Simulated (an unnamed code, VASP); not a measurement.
**One calculation of ZnO, two programs**

```
Zn O
1.0
    -1.96874    1.96874    3.46549
     1.96874   -1.96874    3.46549
     1.96874    1.96874   -3.46549
Zn O
2 2
Cartesian
  0.0000 0.0000 0.0000
  0.0000 0.0000 3.4655
  0.0000 0.0000 1.9096
  0.0000 0.0000 5.0214
```

Alike in both runs: task relaxation of cell and atoms; functional PBE; k mesh 6 × 6 × 6; occupations gaussian, width 0.1 eV; no spin polarisation.

```csv
,VASP,unnamed code
version,VASP 6.6.1,unnamed code
potentials or method,"VASP PAW PBE potentials, release 64 (Zn, O_h), cutoff 910 eV","scalar-relativistic, plane waves, PAW"
valence electrons in the cell,36,36
```

|  | VASP | unnamed code | unnamed code less VASP |
| --- | --- | --- | --- |
| relaxed volume (Å³/atom) | 17.55 | 28.21 | +10.660 |
| relaxed cell length with the largest relative difference (Å) | 4.702 | 5.316 | +0.6140 |

One of these differences is far larger than is usual between the two programs; its cause wasn't traced.

The k mesh is coarse, so the values compare programs but aren't converged. Noted on VASP's run: the cutoff is short for stress, so the pressure is rough; the volume moved by over 15 %.

Time and hardware:

- unnamed code: 239 s of wall time on 1 thread of an Intel Xeon at 2.5 GHz (Skylake/Cascade Lake), started by `dft run input.yaml --threads 1 --pin off --max-ram 2560MiB --backend cpu --events-out ev --progress --plain --runs-dir out`.

Each run was timed once on a host shared with other jobs, which can slow it. The unnamed code's time covers its whole relaxation, of 23 steps. The unnamed code was a development build. These times show the scale of the cost.
